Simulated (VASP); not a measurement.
Wanted: the native input for a VASP 6.6.1 run.

```
Task                   : single point
Functional             : PBEsol
Potentials or basis    : VASP PAW PBE potentials, release 64 (Ga_d, Sb)
Cutoff                 : 500 eV
k mesh                 : 10 × 10 × 10
Occupations            : gaussian, width 0.01 eV
Spin                   : no spin polarisation
Dipole correction      : no
Further INCAR settings : ALGO = Normal; EDIFF = 1e-06; NBANDS = 16
```

The structure of GaSb lies in POSCAR:

```
GaSb
1.0
    0.0000000000      3.0373364174      3.0721250291
    3.0373364174      0.0000000000      3.0721250291
    3.0373364174      3.0373364174      0.0000000000
Ga Sb
1 1
Direct
    0.0000000000      0.0000000000      0.0000000000
    0.2500000000      0.2500000000      0.2500000000
```

These files were run (other wordings do the same):

INCAR

```
SYSTEM = GaSb
PREC = Accurate ; ENCUT = 500
EDIFF = 1E-6 ; ISMEAR = 0
SIGMA = 0.01 ; LREAL = .FALSE.
LASPH = .TRUE. ; NELM = 120
ALGO = Normal ; ISIF = 2
LWAVE = .FALSE. ; LCHARG = .TRUE.
GGA = PS ; LELF = .TRUE.
LVHAR = .TRUE. ; NBANDS = 16
GGA_COMPAT = .FALSE.
```

KPOINTS

```
Automatic mesh
0
G
  10 10 10
  0 0 0
```

Potentials or basis: VASP PAW PBE potentials, release 64 (Ga_d, Sb).

Launch:

```sh
$ cat potpaw_PBE.64/Ga_d/POTCAR potpaw_PBE.64/Sb/POTCAR > POTCAR
$ mpirun -np 1 vasp_std > vasp.out
```

It gave:

| Property | Result |
| --- | --- |
| Pressure | 0.4 GPa |
| Band gap on the k mesh | 0.04 eV |

Caveat: semilocal functionals underestimate gaps, and a narrow one can read as zero; the PAW data sets were made with another functional, which shifts forces and pressure a little; spin-orbit coupling is left out, which moves the levels of the heavy elements.

It took 73 s on 1 thread of Intel Xeon 8481C, on a shared host, peak memory 0.24 GiB.
